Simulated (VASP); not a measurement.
# Fe (P6_3/mmc) in VASP: further runs

Fe is run at these levels: PBEsol; tasks: electric field gradients.

Everything below comes from runs of VASP 6.6.1. Logs are shortened: lines on timing, memory, paths and dates and some standing lists are left out, and cuts for length are marked.

### Step 1. The cell of the first run

It takes space group P6_3/mmc (No. 194, hexagonal). The conventional cell has a = 2.450 Å, b = 2.450 Å, c = 3.867 Å, α = 90.00°, β = 90.00°, γ = 120.00°. Fe (site symmetry -6m2) has 12 Fe at 2.40 to 2.45 Å within 3.2 Å.

### Step 2. Electric field gradients, PBEsol (volume scaled by 1.02)

Input file INCAR:

```
SYSTEM = Fe
PREC = Accurate ; ENCUT = 520
EDIFF = 1E-8 ; ISMEAR = -1
SIGMA = 0.08 ; LREAL = .FALSE.
LASPH = .TRUE. ; NELM = 60
ALGO = Normal ; ISIF = 2
LWAVE = .FALSE. ; LCHARG = .FALSE.
GGA = PS ; LEFG = .TRUE.
NBANDS = 15
```

Input file KPOINTS:

```
Automatic mesh
0
G
  17 17 10
  0 0 0
```

Input file POSCAR:

```
Fe
1.0
    2.4502783040      0.0000000000      0.0000000000
   -1.2251391520      2.1220032576      0.0000000000
    0.0000000000      0.0000000000      3.8673784861
Fe
2
Direct
    0.3333333333      0.6666666667      0.2500000000
    0.6666666667      0.3333333333      0.7500000000
```

Potentials or basis: VASP PAW PBE potentials, release 64 (Fe).

Run with:

```
cat potpaw_PBE.64/Fe/POTCAR > POTCAR
mpirun -np 1 vasp_std > vasp.out
```

OUTCAR:

```text
SYSTEM = Fe
   PREC = Accurate
   ENCUT = 520
   EDIFF = 1E-8
   ISMEAR = -1
   LREAL = .FALSE.
   LASPH = .TRUE.
   NELM = 60
   ISIF = 2
   GGA = PS

 ion  position               nearest neighbor table
   1  0.333  0.667  0.250-   2 2.40   2 2.40   2 2.40   2 2.40   2 2.40   2 2.40
   2  0.667  0.333  0.750-   1 2.40   1 2.40   1 2.40   1 2.40   1 2.40   1 2.40

  LATTYP: Found a hexagonal cell.
 ALAT       =     2.4502783040
 C/A-ratio  =     1.5783425417

  Lattice vectors:

 A1 = (   2.4502783040,   0.0000000000,   0.0000000000)
 A2 = (  -1.2251391520,   2.1220032576,   0.0000000000)
 A3 = (   0.0000000000,   0.0000000000,   3.8673784861)

Analysis of symmetry for initial positions (statically):
=====================================================================
 Subroutine PRICEL returns:
 Original cell was already a primitive cell.

 Routine SETGRP: Setting up the symmetry group for a
 hexagonal supercell.

 Subroutine GETGRP returns: Found 24 space group operations
 (whereof 12 operations were pure point group operations)
 out of a pool of 24 trial point group operations.

The static configuration has the point symmetry D_3d.
 The point group associated with its full space group is D_6h.

Analysis of symmetry for dynamics (positions and initial velocities):
=====================================================================
 Subroutine PRICEL returns:
 Original cell was already a primitive cell.

 Routine SETGRP: Setting up the symmetry group for a
 hexagonal supercell.

 Subroutine GETGRP returns: Found 24 space group operations
 (whereof 12 operations were pure point group operations)
 out of a pool of 24 trial point group operations.

The dynamic configuration has the point symmetry D_3d.
 The point group associated with its full space group is D_6h.

 Subroutine INISYM returns: Found 24 space group operations
 (whereof 12 operations are pure point group operations),
 and found     1 'primitive' translations

----------------------------------------------------------------------------------------

                                     Primitive cell

  volume of cell :      20.1084

  direct lattice vectors                    reciprocal lattice vectors
     2.450278304  0.000000000  0.000000000     0.408116906  0.235626405  0.000000000
    -1.225139152  2.122003258  0.000000000     0.000000000  0.471252811  0.000000000
     0.000000000  0.000000000  3.867378486     0.000000000  0.000000000  0.258573089

  length of vectors
     2.450278304  2.450278304  3.867378486     0.471252811  0.471252811  0.258573089

  position of ions in fractional coordinates (direct lattice)
     0.333333333  0.666666667  0.250000000
     0.666666667  0.333333333  0.750000000

  ion indices of the primitive-cell ions
   primitive index   ion index
                 1           1
                 2           2

----------------------------------------------------------------------------------------

 KPOINTS: Automatic mesh

Automatic generation of k-mesh.
 Grid dimensions read from file:
 generate k-points for:   17   17   10

 Generating k-lattice:

  Cartesian coordinates                     Fractional coordinates (reciprocal lattice)
     0.024006877  0.013860377  0.000000000     0.058823529  0.000000000  0.000000000
     0.000000000  0.027720754  0.000000000     0.000000000  0.058823529  0.000000000
     0.000000000  0.000000000  0.025857309     0.000000000  0.000000000  0.100000000

  Length of vectors
     0.027720754  0.027720754  0.025857309

  Shift w.r.t. Gamma in fractional coordinates (k-lattice)
     0.000000000  0.000000000  0.000000000

 Subroutine IBZKPT returns following result:
 ===========================================

 Found    198 irreducible k-points:

 Following reciprocal coordinates:
            Coordinates               Weight
  0.000000  0.000000  0.000000      1.000000
  0.058824  0.000000  0.000000      6.000000
  0.117647  0.000000  0.000000      6.000000
  0.176471  0.000000  0.000000      6.000000
  0.235294  0.000000  0.000000      6.000000
  0.294118 -0.000000  0.000000      6.000000
[... 16 lines left out ...]
  0.411765  0.117647  0.000000     12.000000
  0.176471  0.176471  0.000000      6.000000
 [... further k-points ...]
   k-points           NKPTS =    198   k-points in BZ     NKDIM =    198   number of bands    NBANDS=     15
   number of dos      NEDOS =    301   number of ions     NIONS =      2
   total plane-waves  NPLWV =   9720
   dimension x,y,z NGX =    18 NGY =   18 NGZ =   30
   dimension x,y,z NGXF=    36 NGYF=   36 NGZF=   60
   ions per type =               2
   NGX,Y,Z   is equivalent  to a cutoff of  12.21, 12.21, 12.90 a.u.
   NGXF,Y,Z  is equivalent  to a cutoff of  24.43, 24.43, 25.79 a.u.
 SYSTEM =  Fe
   PREC   = accura    normal or accurate (medium, high low for compatibility)
   ISTART =      0    job   : 0-new  1-cont  2-samecut
   ICHARG =      2    charge: 1-file 2-atom 10-const
   ISPIN  =      1    spin polarized calculation?
   LNONCOLLINEAR =      F non collinear calculations
   LSORBIT =      F    spin-orbit coupling
   LASPH  =      T    aspherical Exc in radial PAW
   ENCUT  =  520.0 eV  38.22 Ry    6.18 a.u.   4.56  4.56  7.19*2*pi/ulx,y,z
   NELM   =     60;   NELMIN=  2; NELMDL= -5     # of ELM steps
   EDIFF  = 0.1E-07   stopping-criterion for ELM
   LREAL  =      F    real-space projection
   EDIFFG = 0.1E-06   stopping-criterion for IOM
   NSW    =      0    number of steps for IOM
   IBRION =     -1    ionic relax: 0-MD 1-quasi-New 2-CG
   NFREE  =      0    steps in history (QN), initial steepest desc. (CG)
   ISIF   =      2    stress and relaxation
   ISYM   =      2    0-nonsym 1-usesym 2-fastsym
   POTIM  = 0.5000    time-step for ionic-motion
   TEBEG  =    0.0;   TEEND  =   0.0 temperature during run
   PSTRESS=    0.0 pullay stress
   NELECT =      16.0000    total number of electrons
   NUPDOWN=      -1.0000    fix difference up-down
   EMIN   =  10.00;   EMAX   =-10.00  energy-range for DOS
   EFERMI =   0.00;   METHOD = LEGACY
   ISMEAR =    -1;   SIGMA  =   0.08  broadening in eV -4-tet -1-fermi 0-gaus
   EFERMI_NEDOS =   21; number of points for ismear=-14 and -15
   IALGO  =     38    algorithm
   IMIX   =      4    mixing-type and parameters
     AMIX     =   0.40;   BMIX     =  1.00
     AMIX_MAG =   1.60;   BMIX_MAG =  1.00
  volume/ion in A,a.u.               =      10.05        67.85
  Fermi-wavevector in a.u.,A,eV,Ry     =   1.517011  2.866735 31.311399  2.301323
  Thomas-Fermi vector in A             =   2.626324
   LORBIT       =      0    0 simple, 1 ext, 2 COOP (PROOUT), +10 PAW based schemes
   GGA     = PS    functional components
   LHFCALC =     F    Hartree Fock is set to
   AEXX    =    0.0000 exact exchange contribution
   IVDW    =     0    specifies the selected vdW correction
   LEPSILON=     F    determine dielectric tensor
   LRPA    =     F    only Hartree local field effects (RPA)
 non-spin polarized calculation
  energy-cutoff  :      520.00
  volume of cell :       20.11
 maximum number of plane-waves:       556
   NGX =  9   NGY =  9   NGZ = 15

 number of electron      16.0000009 magnetization

 Free energy of the ion-electron system (eV)
  ---------------------------------------------------
  ext. energy  EPLUGINS =         0.00000000
  ---------------------------------------------------
  free energy    TOTEN  =       -17.88392402 eV

  energy without entropy =      -17.82917201  energy(sigma->0) =      -17.85654802

 E-fermi :   6.8978     XC(G=0): -14.0309

 val. band max:        6.8972920030   @ k =   0.2941  -0.0000   0.2000
 cond. band min:       6.9039541902   @ k =   0.2941  -0.0000   0.1000
 fundamental gap:      0.0066621872
 Fermi energy:         6.8977667935

 k-point     1 :       0.0000    0.0000    0.0000
  band No.  band energies     occupation
      1      -2.1411      2.00000
      2       1.8571      2.00000
      3       5.2041      2.00000
      4       5.2041      2.00000
      5       5.3460      2.00000
      6       5.6844      2.00000
      7       5.6844      2.00000
      8       6.0268      1.99996
      9       6.0268      1.99996
     10       7.4287      0.00262
     11       7.6276      0.00022
     12       7.6276      0.00022
     13      15.8057      0.00000
     14      28.8732      0.00000
     15      32.5769      0.00000

 k-point     2 :       0.0588    0.0000    0.0000
  band No.  band energies     occupation
      1      -2.0109      2.00000
      2       1.9426      2.00000
      3       5.0178      2.00000
      4       5.2781      2.00000
      5       5.5028      2.00000
      6       5.6472      2.00000
      7       5.7491      2.00000
      8       5.9345      1.99999
      9       5.9752      1.99998
     10       6.5845      1.96095
     11       7.6529      0.00016
     12       8.6378      0.00000
     13      15.8118      0.00000
     14      28.3665      0.00000
     15      30.9667      0.00000

 k-point     3 :       0.1176    0.0000    0.0000
  band No.  band energies     occupation
      1      -1.6282      2.00000
      2       2.1787      2.00000
      3       4.7353      2.00000
      4       5.4208      2.00000
      5       5.4943      2.00000
      6       5.5202      2.00000
      7       5.7486      2.00000
      8       5.8368      2.00000
      9       5.9372      1.99999
     10       6.1144      1.99989
     11       7.7162      0.00007
     12       9.8458      0.00000
     13      15.8345      0.00000
     14      26.5525      0.00000
     15      29.8165      0.00000
[... 343 lines left out ...]
 k-point    23 :       0.4118    0.1176    0.0000
  band No.  band energies     occupation
      1       2.4822      2.00000
      2       2.6017      2.00000
      3       2.7134      2.00000
      4       4.4187      2.00000
      5       4.8202      2.00000
      6       5.2799      2.00000
      7       5.8404      2.00000
      8       7.6754      0.00012
      9       7.7953      0.00003
     10       7.9242      0.00001
     11       9.8694      0.00000
     12      12.4116      0.00000
     13      18.5541      0.00000
     14      19.1815      0.00000
     15      20.1435      0.00000

 k-point    24 :       0.1765    0.1765    0.0000
  band No.  band energies     occupation
      1       0.8936      2.00000
      2       3.1630      2.00000
      3       3.4980      2.00000
      4       3.6819      2.00000
      5       4.9628      2.00000
      6       5.3615      2.00000
      7       5.7571      2.00000
      8       6.4214      1.99483
      9       7.0082      0.40200
     10       7.5418      0.00064
     11       7.8468      0.00001
     12      14.3039      0.00000
     13      16.2366      0.00000
     14      20.3903      0.00000
     15      21.1447      0.00000

 [... further k-points ...]
[... 5 lines left out ...]
  --------------------------------------------------------------------------------------
  -------------------------------------------------------------------------------------
  Total       -0.9687092     -0.9687092     -0.9091723     -0.0000000      0.0000000      0.0000000
  in kB      -77.1837474    -77.1837474    -72.4400333     -0.0000000      0.0000000      0.0000000
  external PRESSURE =     -75.6025094 kB  Pullay stress =       0.0000000 kB

 VOLUME and BASIS-vectors are now :
 -----------------------------------------------------------------------------
  energy-cutoff  :      520.00
  volume of cell :       20.11
      direct lattice vectors                 reciprocal lattice vectors
     2.450278304  0.000000000  0.000000000     0.408116906  0.235626405  0.000000000
    -1.225139152  2.122003258  0.000000000     0.000000000  0.471252811  0.000000000
     0.000000000  0.000000000  3.867378486     0.000000000  0.000000000  0.258573089

 POSITION                                       TOTAL-FORCE (eV/Angst)
 -----------------------------------------------------------------------------------
     -0.00000      1.41467      0.96684        -0.000000     -0.000000      0.000000
      1.22514      0.70733      2.90053         0.000000      0.000000      0.000000
 -----------------------------------------------------------------------------------
    total drift:                                0.000000     -0.000000     -0.000000

  FREE ENERGIE OF THE ION-ELECTRON SYSTEM (eV)
  ---------------------------------------------------
  free  energy   TOTEN  =       -17.8839240179 eV

  energy  without entropy=      -17.8291720146  energy(sigma->0) =      -17.85654802

 Electric field gradients (V/A^2)
---------------------------------------------------------------------
 ion       V_xx      V_yy      V_zz      V_xy      V_xz      V_yz
---------------------------------------------------------------------
   1       3.935     3.934    -7.869    -0.000     0.000     0.000
   2       3.935     3.934    -7.869    -0.000    -0.000     0.000
---------------------------------------------------------------------

 Electric field gradients after diagonalization (V/A^2)
 (convention: |V_zz| > |V_xx| > |V_yy|)
----------------------------------------------------------------------
 ion       V_xx      V_yy      V_zz     asymmetry (V_yy - V_xx)/ V_zz
----------------------------------------------------------------------
   1       3.935     3.934    -7.869       0.000
   2       3.935     3.934    -7.869       0.000
----------------------------------------------------------------------

           NMR quadrupolar parameters

 Cq : quadrupolar parameter    Cq=e*Q*V_zz/h
 eta: asymmetry parameters     (V_yy - V_xx)/ V_zz
 Q  : nuclear electric quadrupole moment in mb (millibarn)
----------------------------------------------------------------------
 ion       Cq(MHz)       eta       Q (mb)
----------------------------------------------------------------------
   1      -0.019       0.000       1.000
   2      -0.019       0.000       1.000
----------------------------------------------------------------------
```

Run time: 49 s. Hardware: 1 thread of Intel Xeon 6975P-C, shared host; peak memory 0.16 GiB.

Results:

```
Free energy            : -17.8839 eV
Pressure               : -7.6 GPa
Band gap on the k mesh : zero (band 8 reaches 7.75 eV, above the bottom of band 9 at 5.89 eV)
```

Electric field gradients, principal values (V/Å²):
| atom | least | middle | greatest (by size) |
| --- | --- | --- | --- |
| 1 Fe | 3.934 | 3.935 | -7.869 |
| 2 Fe | 3.934 | 3.935 | -7.869 |

Caveat: without QUAD_EFG the Cq values of the log hold for a quadrupole moment of 1 mb, not for the nuclei; the PAW data sets were made with another functional, which shifts forces and pressure a little; the run has no spin polarisation.

(Part 1 of 2 ends here.)
